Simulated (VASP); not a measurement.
A run of VASP 6.6.1:

INCAR

```
SYSTEM = Si2W
ALGO = Normal
EDIFF = 1E-6
ENCUT = 520
GGA = PE
ISIF = 2
ISMEAR = 0
LASPH = .True.
LCHARG = .False.
LREAL = .False.
LWAVE = .False.
NBANDS = 18
NELM = 60
PREC = Accurate
SIGMA = 0.15
```

Contents of KPOINTS:

```
k-points
0
Gamma
  18 18 18
  0 0 0
```

Contents of POSCAR:

```
Si2W
1.0
   -1.6913662915      1.6913662915      3.5848508548
    1.6913662915     -1.6913662915      3.5848508548
    1.6913662915      1.6913662915     -3.5848508548
Si W
2 1
Direct
    0.3345726944      0.3345726944      0.0000000000
    0.6654273056      0.6654273056      0.0000000000
    0.0000000000      0.0000000000      0.0000000000
```

Potentials or basis: VASP PAW PBE potentials, release 64 (Si, W_sv).

The run is started by

```console
$ cat potpaw_PBE.64/Si/POTCAR potpaw_PBE.64/W_sv/POTCAR > POTCAR
$ mpirun -np 1 vasp_std > vasp.out
```

Hardware: 1 thread of Intel(R) Xeon(R) Platinum 8259CL CPU @ 2.50GHz (Skylake/Cascade Lake) (shared host).

Problem. Estimate the wall time of this run.

Solution. Run time: 3.6 min on 1 thread of Intel(R) Xeon(R) Platinum 8259CL CPU @ 2.50GHz (Skylake/Cascade Lake) (shared host), peak memory 0.44 GiB. Counts: scf iterations 12, k points 480.
